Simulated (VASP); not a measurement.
A run of VASP 6.6.1:

File INCAR:

```
SYSTEM = CuO2
PREC = Accurate ; ENCUT = 820
EDIFF = 1E-6 ; ISMEAR = -1
SIGMA = 0.05 ; LREAL = .False.
LASPH = .True. ; NELM = 120
ALGO = Normal ; ISIF = 2
LWAVE = .False. ; LCHARG = .False.
GGA = PS ; NBANDS = 40
GGA_COMPAT = .False.
```

KPOINTS

```
regular mesh
0
Gamma
  10 10 6
  0 0 0
```

Contents of POSCAR:

```
CuO2
1.0
    1.4270132395     -4.5568776083      0.0000000000
    1.4270132395      4.5568776083      0.0000000000
    0.0000000000      0.0000000000      3.7595810194
Cu O
2 4
Direct
    0.1555730892      0.8444269108      0.7500000000
    0.8444269108      0.1555730892      0.2500000000
    0.7986836483      0.2013163517      0.7500000000
    0.2013163517      0.7986836483      0.2500000000
    0.5198901687      0.4801098313      0.7500000000
    0.4801098313      0.5198901687      0.2500000000
```

Potentials or basis: VASP PAW PBE potentials, release 64 (Cu_sv_GW, O).

The run is started by

```sh
$ cat potpaw_PBE.64/Cu_sv_GW/POTCAR potpaw_PBE.64/O/POTCAR > POTCAR
$ mpirun -np 1 vasp_std > vasp.out
```

Hardware: 1 thread of AMD EPYC 7R43 64-Core Processor (Zen 3), on a shared host.

Task: Estimate the wall time of this run.

Result: Wall time 17 min on 1 thread of AMD EPYC 7R43 64-Core Processor (Zen 3) (shared host), peak memory 0.53 GiB. Counts: scf iterations 16, k points 124.
